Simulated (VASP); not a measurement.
# S (P6/mmm) in VASP: notebook

S is run at these levels: LDA; tasks: single point.

Everything below comes from runs of VASP 6.6.1. Logs are shortened: lines on timing, memory, paths and dates and some standing lists are left out, and cuts for length are marked.

**1. The cell of the first run**

Symmetry: P6/mmm, No. 191, hexagonal system. Conventional cell: a = 4.438 Å, b = 4.438 Å, c = 2.344 Å, α = 90.00°, β = 90.00°, γ = 120.00°. Within 3.1 Å of S (site symmetry 6/mmm) lie 14 S at 2.34 to 2.82 Å. S (site symmetry -6m2) has 11 S at 2.34 to 2.82 Å within 3.1 Å.

This isn't the form of S at room conditions, which is orthorhombic, of S8 rings.

**2. Single point, LDA**

INCAR

```
SYSTEM = S
PREC = Accurate ; ENCUT = 500
EDIFF = 1E-6 ; ISMEAR = -1
SIGMA = 0.05 ; LREAL = .False.
LASPH = .True. ; NELM = 120
ALGO = Normal ; ISIF = 2
LWAVE = .False. ; LCHARG = .False.
NBANDS = 16 ; GGA_COMPAT = .False.
```

KPOINTS

```
regular mesh
0
Gamma
  8 8 11
  0 0 0
```

POSCAR

```
S
1.0
    4.4380529676      0.0000000000      0.0000000000
   -2.2190264838      3.8434666133      0.0000000000
    0.0000000000      0.0000000000      2.3441814681
S
3
Direct
    0.0000000000      0.0000000000      0.0000000000
    0.3333333333      0.6666666667      0.5000000000
    0.6666666667      0.3333333333      0.5000000000
```

Potentials or basis: VASP PAW LDA potentials, release 64 (S).

Launch:

```console
> cat potpaw_LDA.64/S/POTCAR > POTCAR
> mpirun -np 1 vasp_std > vasp.out
```

OUTCAR:

```text
SYSTEM = S
   PREC = Accurate
   ENCUT = 500
   EDIFF = 1E-6
   ISMEAR = -1
   LREAL = .False.
   LASPH = .True.
   NELM = 120
   ISIF = 2

 ion  position               nearest neighbor table
   1  0.000  0.000  0.000-
   2  0.333  0.667  0.500-   3 2.56   3 2.56   3 2.56
   3  0.667  0.333  0.500-   2 2.56   2 2.56   2 2.56

  LATTYP: Found a hexagonal cell.
 ALAT       =     4.4380529676
 C/A-ratio  =     0.5282004260

  Lattice vectors:

 A1 = (   4.4380529676,   0.0000000000,   0.0000000000)
 A2 = (  -2.2190264838,   3.8434666133,   0.0000000000)
 A3 = (   0.0000000000,   0.0000000000,   2.3441814681)

Analysis of symmetry for initial positions (statically):
=====================================================================
 Subroutine PRICEL returns:
 Original cell was already a primitive cell.

 Routine SETGRP: Setting up the symmetry group for a
 hexagonal supercell.

 Subroutine GETGRP returns: Found 24 space group operations
 (whereof 24 operations were pure point group operations)
 out of a pool of 24 trial point group operations.

The static configuration has the point symmetry D_6h.

Analysis of symmetry for dynamics (positions and initial velocities):
=====================================================================
 Subroutine PRICEL returns:
 Original cell was already a primitive cell.

 Routine SETGRP: Setting up the symmetry group for a
 hexagonal supercell.

 Subroutine GETGRP returns: Found 24 space group operations
 (whereof 24 operations were pure point group operations)
 out of a pool of 24 trial point group operations.

The dynamic configuration has the point symmetry D_6h.

 Subroutine INISYM returns: Found 24 space group operations
 (whereof 24 operations are pure point group operations),
 and found     1 'primitive' translations

----------------------------------------------------------------------------------------

                                     Primitive cell

  volume of cell :      39.9859

  direct lattice vectors                    reciprocal lattice vectors
     4.438052968  0.000000000  0.000000000     0.225324035  0.130090892  0.000000000
    -2.219026484  3.843466613  0.000000000     0.000000000  0.260181784  0.000000000
     0.000000000  0.000000000  2.344181468     0.000000000  0.000000000  0.426588135

  length of vectors
     4.438052968  4.438052968  2.344181468     0.260181784  0.260181784  0.426588135

  position of ions in fractional coordinates (direct lattice)
     0.000000000  0.000000000  0.000000000
     0.333333333  0.666666667  0.500000000
     0.666666667  0.333333333  0.500000000

  ion indices of the primitive-cell ions
   primitive index   ion index
                 1           1
                 2           2
                 3           3

----------------------------------------------------------------------------------------

 KPOINTS: regular mesh

Automatic generation of k-mesh.
 Grid dimensions read from file:
 generate k-points for:    8    8   11

 Generating k-lattice:

  Cartesian coordinates                     Fractional coordinates (reciprocal lattice)
     0.028165504  0.016261361  0.000000000     0.125000000  0.000000000  0.000000000
     0.000000000  0.032522723  0.000000000     0.000000000  0.125000000  0.000000000
     0.000000000  0.000000000  0.038780740     0.000000000  0.000000000  0.090909091

  Length of vectors
     0.032522723  0.032522723  0.038780740

  Shift w.r.t. Gamma in fractional coordinates (k-lattice)
     0.000000000  0.000000000  0.000000000

 Subroutine IBZKPT returns following result:
 ===========================================

 Found     60 irreducible k-points:

 Following reciprocal coordinates:
            Coordinates               Weight
  0.000000  0.000000  0.000000      1.000000
  0.125000 -0.000000  0.000000      6.000000
  0.250000 -0.000000  0.000000      6.000000
  0.375000  0.000000  0.000000      6.000000
  0.500000 -0.000000  0.000000      3.000000
  0.125000  0.125000  0.000000      6.000000
[... 16 lines left out ...]
  0.250000 -0.000000  0.181818     12.000000
  0.375000  0.000000  0.181818     12.000000
 [... further k-points ...]
   k-points           NKPTS =     60   k-points in BZ     NKDIM =     60   number of bands    NBANDS=     16
   number of dos      NEDOS =    301   number of ions     NIONS =      3
   total plane-waves  NPLWV =  18432
   dimension x,y,z NGX =    32 NGY =   32 NGZ =   18
   dimension x,y,z NGXF=    64 NGYF=   64 NGZF=   36
   ions per type =               3
   NGX,Y,Z   is equivalent  to a cutoff of  11.99, 11.99, 12.77 a.u.
   NGXF,Y,Z  is equivalent  to a cutoff of  23.97, 23.97, 25.53 a.u.
 SYSTEM =  S
   PREC   = accura    normal or accurate (medium, high low for compatibility)
   ISTART =      0    job   : 0-new  1-cont  2-samecut
   ICHARG =      2    charge: 1-file 2-atom 10-const
   ISPIN  =      1    spin polarized calculation?
   LNONCOLLINEAR =      F non collinear calculations
   LSORBIT =      F    spin-orbit coupling
   LASPH  =      T    aspherical Exc in radial PAW
   ENCUT  =  500.0 eV  36.75 Ry    6.06 a.u.   8.09  8.09  4.27*2*pi/ulx,y,z
   NELM   =    120;   NELMIN=  2; NELMDL= -5     # of ELM steps
   EDIFF  = 0.1E-05   stopping-criterion for ELM
   LREAL  =      F    real-space projection
   EDIFFG = 0.1E-04   stopping-criterion for IOM
   NSW    =      0    number of steps for IOM
   IBRION =     -1    ionic relax: 0-MD 1-quasi-New 2-CG
   NFREE  =      0    steps in history (QN), initial steepest desc. (CG)
   ISIF   =      2    stress and relaxation
   ISYM   =      2    0-nonsym 1-usesym 2-fastsym
   POTIM  = 0.5000    time-step for ionic-motion
   TEBEG  =    0.0;   TEEND  =   0.0 temperature during run
   PSTRESS=    0.0 pullay stress
   NELECT =      18.0000    total number of electrons
   NUPDOWN=      -1.0000    fix difference up-down
   EMIN   =  10.00;   EMAX   =-10.00  energy-range for DOS
   EFERMI =   0.00;   METHOD = LEGACY
   ISMEAR =    -1;   SIGMA  =   0.05  broadening in eV -4-tet -1-fermi 0-gaus
   EFERMI_NEDOS =   21; number of points for ismear=-14 and -15
   IALGO  =     38    algorithm
   IMIX   =      4    mixing-type and parameters
     AMIX     =   0.40;   BMIX     =  1.00
     AMIX_MAG =   1.60;   BMIX_MAG =  1.00
  volume/ion in A,a.u.               =      13.33        89.95
  Fermi-wavevector in a.u.,A,eV,Ry     =   1.254672  2.370985 21.418302  1.574201
  Thomas-Fermi vector in A             =   2.388465
   LORBIT       =      0    0 simple, 1 ext, 2 COOP (PROOUT), +10 PAW based schemes
   GGA     = CA    functional components
   LHFCALC =     F    Hartree Fock is set to
   AEXX    =    0.0000 exact exchange contribution
   IVDW    =     0    specifies the selected vdW correction
   LEPSILON=     F    determine dielectric tensor
   LRPA    =     F    only Hartree local field effects (RPA)
 non-spin polarized calculation
  energy-cutoff  :      500.00
  volume of cell :       39.99
 maximum number of plane-waves:      1029
   NGX = 17   NGY = 17   NGZ =  9

 number of electron      18.0000002 magnetization

 Free energy of the ion-electron system (eV)
  ---------------------------------------------------
  ext. energy  EPLUGINS =         0.00000000
  ---------------------------------------------------
  free energy    TOTEN  =       -11.46579552 eV

  energy without entropy =      -11.45247310  energy(sigma->0) =      -11.45913431

 E-fermi :  10.2310     XC(G=0): -12.1150

 val. band max:       10.1971501838   @ k =   0.3750   0.1250   0.4545
 cond. band min:      10.2597079510   @ k =   0.2500   0.2500   0.1818
 fundamental gap:      0.0625577673
 Fermi energy:        10.2310175967

 k-point     1 :       0.0000    0.0000    0.0000
  band No.  band energies     occupation
      1      -8.6460      2.00000
      2      -3.1288      2.00000
      3      -2.9104      2.00000
      4       2.9389      2.00000
      5       2.9389      2.00000
      6       3.3623      2.00000
[... 8 lines left out ...]
     15      22.3465      0.00000
     16      22.3465      0.00000

 k-point     2 :       0.1250   -0.0000    0.0000
  band No.  band energies     occupation
      1      -8.5106      2.00000
      2      -3.4269      2.00000
      3      -3.1583      2.00000
      4       2.1841      2.00000
      5       2.6386      2.00000
      6       4.3651      2.00000
[... 8 lines left out ...]
     15      21.7864      0.00000
     16      22.7652      0.00000

 k-point     3 :       0.2500   -0.0000    0.0000
  band No.  band energies     occupation
      1      -8.1079      2.00000
      2      -4.3199      2.00000
      3      -3.5614      2.00000
      4       1.5109      2.00000
      5       3.2553      2.00000
      6       5.7712      2.00000
[... 8 lines left out ...]
     15      20.9264      0.00000
     16      21.1863      0.00000

 k-point     4 :       0.3750    0.0000    0.0000
  band No.  band energies     occupation
      1      -7.4504      2.00000
      2      -5.4566      2.00000
      3      -3.8432      2.00000
      4       1.1011      2.00000
      5       4.5717      2.00000
      6       7.3606      2.00000
[... 8 lines left out ...]
     15      20.5460      0.00000
     16      21.1153      0.00000

 k-point     5 :       0.5000   -0.0000    0.0000
  band No.  band energies     occupation
      1      -6.6768      2.00000
      2      -6.4138      2.00000
      3      -3.9432      2.00000
      4       0.9638      2.00000
      5       6.1399      2.00000
      6       6.4790      2.00000
[... 8 lines left out ...]
     15      20.5799      0.00000
     16      20.9366      0.00000

 k-point     6 :       0.1250    0.1250    0.0000
  band No.  band energies     occupation
      1      -8.2416      2.00000
      2      -3.8947      2.00000
      3      -3.6387      2.00000
      4       2.2185      2.00000
      5       2.3568      2.00000
      6       5.7871      2.00000
[... 8 lines left out ...]
     15      21.7696      0.00000
     16      21.9322      0.00000

 k-point     7 :       0.2500    0.1250    0.0000
  band No.  band energies     occupation
      1      -7.7110      2.00000
      2      -4.8283      2.00000
      3      -4.1095      2.00000
      4       1.8315      2.00000
      5       3.2997      2.00000
      6       7.2517      2.00000
[... 8 lines left out ...]
     15      20.0276      0.00000
     16      21.2222      0.00000

 k-point     8 :       0.3750    0.1250    0.0000
  band No.  band energies     occupation
      1      -6.9432      2.00000
      2      -5.9223      2.00000
      3      -4.3281      2.00000
      4       1.5873      2.00000
      5       4.8485      2.00000
      6       6.7526      2.00000
[... 8 lines left out ...]
     15      19.4626      0.00000
     16      21.0707      0.00000

 k-point     9 :       0.2500    0.2500    0.0000
  band No.  band energies     occupation
      1      -7.0662      2.00000
      2      -5.2792      2.00000
      3      -4.9881      2.00000
      4       2.9559      2.00000
      5       3.1732      2.00000
      6       6.7764      2.00000
[... 8 lines left out ...]
     15      18.1738      0.00000
     16      20.9877      0.00000
[... 172 lines left out ...]
 k-point    19 :       0.2500    0.2500    0.0909
  band No.  band energies     occupation
      1      -6.8641      2.00000
      2      -5.0807      2.00000
      3      -4.7882      2.00000
      4       3.1324      2.00000
      5       3.3658      2.00000
      6       6.9414      2.00000
[... 8 lines left out ...]
     15      18.4654      0.00000
     16      22.7235      0.00000

 k-point    20 :       0.3750    0.2500    0.0909
  band No.  band energies     occupation
      1      -6.1117      2.00000
      2      -5.8780      2.00000
      3      -5.0124      2.00000
      4       3.1401      2.00000
      5       4.8432      2.00000
      6       5.1061      2.00000
[... 8 lines left out ...]
     15      18.0383      0.00000
     16      23.0218      0.00000

 k-point    21 :       0.0000    0.0000    0.1818
  band No.  band energies     occupation
      1      -7.8308      2.00000
      2      -2.3452      2.00000
      3      -2.1739      2.00000
      4       3.6457      2.00000
      5       3.6457      2.00000
      6       4.1462      2.00000
[... 8 lines left out ...]
     15      22.3366      0.00000
     16      22.4807      0.00000

 k-point    22 :       0.1250   -0.0000    0.1818
  band No.  band energies     occupation
      1      -7.6962      2.00000
      2      -2.6450      2.00000
      3      -2.4092      2.00000
      4       2.9340      2.00000
      5       3.3763      2.00000
      6       5.0980      2.00000
[... 8 lines left out ...]
     15      21.8815      0.00000
     16      22.1896      0.00000

 k-point    23 :       0.2500   -0.0000    0.1818
  band No.  band energies     occupation
      1      -7.2960      2.00000
      2      -3.5357      2.00000
      3      -2.7935      2.00000
      4       2.2728      2.00000
      5       3.9708      2.00000
      6       6.4654      2.00000
[... 8 lines left out ...]
     15      21.2170      0.00000
     16      22.5538      0.00000

 k-point    24 :       0.3750    0.0000    0.1818
  band No.  band energies     occupation
      1      -6.6431      2.00000
      2      -4.6616      2.00000
      3      -3.0684      2.00000
      4       1.8685      2.00000
      5       5.2417      2.00000
      6       7.9945      2.00000
[... 8 lines left out ...]
     15      21.3374      0.00000
     16      22.4507      0.00000

 [... further k-points ...]

------------------------ aborting loop because EDIFF is reached ----------------------------------------

  FORCE on cell =-STRESS in cart. coord.  units (eV):
  Direction    XX          YY          ZZ          XY          YZ          ZX
  --------------------------------------------------------------------------------------
  -------------------------------------------------------------------------------------
  Total        3.7500718      3.7500718      3.6766393      0.0000000     -0.0000000      0.0000000
  in kB      150.2599844    150.2599844    147.3176519      0.0000000     -0.0000000      0.0000000
  external PRESSURE =     149.2792069 kB  Pullay stress =       0.0000000 kB

 VOLUME and BASIS-vectors are now :
 -----------------------------------------------------------------------------
  energy-cutoff  :      500.00
  volume of cell :       39.99
      direct lattice vectors                 reciprocal lattice vectors
     4.438052968  0.000000000  0.000000000     0.225324035  0.130090892  0.000000000
    -2.219026484  3.843466613  0.000000000     0.000000000  0.260181784  0.000000000
     0.000000000  0.000000000  2.344181468     0.000000000  0.000000000  0.426588135

 POSITION                                       TOTAL-FORCE (eV/Angst)
 -----------------------------------------------------------------------------------
      0.00000      0.00000      0.00000        -0.000000      0.000000      0.000000
     -0.00000      2.56231      1.17209        -0.000000      0.000000      0.000000
      2.21903      1.28116      1.17209         0.000000     -0.000000     -0.000000
 -----------------------------------------------------------------------------------
    total drift:                               -0.000000      0.000000      0.000000

  FREE ENERGIE OF THE ION-ELECTRON SYSTEM (eV)
  ---------------------------------------------------
  free  energy   TOTEN  =       -11.4657955227 eV

  energy  without entropy=      -11.4524731047  energy(sigma->0) =      -11.45913431
```

Run time: 11 s. Hardware: 1 thread of Intel Xeon 8481C, shared host; peak memory 0.14 GiB.

What came out:

| Item | Value |
| --- | --- |
| Free energy | -11.4658 eV |
| Pressure | 14.9 GPa |
| Band gap on the k mesh | zero (bands 9 and 10 overlap by 6.10 eV) |

Levels at points of the mesh, in eV from the Fermi level:
```
           k point  band 6  band 7  band 8  band 9  band 10  band 11  band 12  band 13
(0.00, 0.00, 0.00)   -6.87   -6.87    2.81    2.81     3.28     6.13     6.46     8.15
(0.50, 0.00, 0.00)   -3.75   -1.24   -1.13   -0.22     4.53     4.78     5.93     6.07
```

Caveat: the cell stands under pressure.

(Continued in part 2 of 2.)

The gap in the log of VASP goes by the Fermi energy; the results here count the filled bands.